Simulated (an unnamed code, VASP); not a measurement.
**Two plane-wave programs on TaN**

```
CELL_PARAMETERS angstrom
0.11327 2.23708 2.23708
2.23708 0.11327 2.23708
2.23708 2.23708 0.11327
ATOMIC_POSITIONS crystal
Ta 0.50000 0.50000 0.50000
N 0.00000 0.00000 0.00000
```

Alike in both runs: task single point; functional r2SCAN; k mesh 20 × 20 × 20; occupations gaussian, width 0.15 eV; no spin polarisation.

```csv
,VASP,unnamed code
version,VASP 6.6.1,unnamed code
potentials or method,"VASP PAW PBE potentials, release 64 (Ta_pv, N)","scalar-relativistic, plane waves, PAW"
plane-wave cutoff (eV),520,500
valence electrons in the cell,16,18
```

```tsv
	VASP	unnamed code	unnamed code less VASP
gap on the k mesh at the Fermi level (eV)	none	none	-
pressure (GPa)	12.3	10.2	-2.13
traceless stress, the component that is largest in VASP (GPa)	-2.43	-2.49	-0.059
```

VASP's potentials were made for PBE, not for r2SCAN. A gap of «none» marks a metal or a gap that the smearing closes. VASP's potentials hold 16 valence electrons a cell and the unnamed code's 18, so a difference there can come from the potentials and not from the codes.

Neither program's run includes spin-orbit coupling.

How long it took:

|  | VASP | unnamed code |
| --- | --- | --- |
| wall time | not given | 31 s |
| run on | 1 core | 1 thread |
| processor | AMD EPYC 7R43 (Zen 3) | Intel Xeon at 2.7 GHz |
| launch command | `mpirun -np 1 vasp_std > vasp.out` | `dft run input.yaml --threads 1 --pin off --max-ram 2560MiB --backend cpu --events-out ev --progress --plain --runs-dir out` |

Each run was timed once on a host shared with other jobs, which can slow it. A run may also have computed things that aren't shown. The unnamed code was a development build.
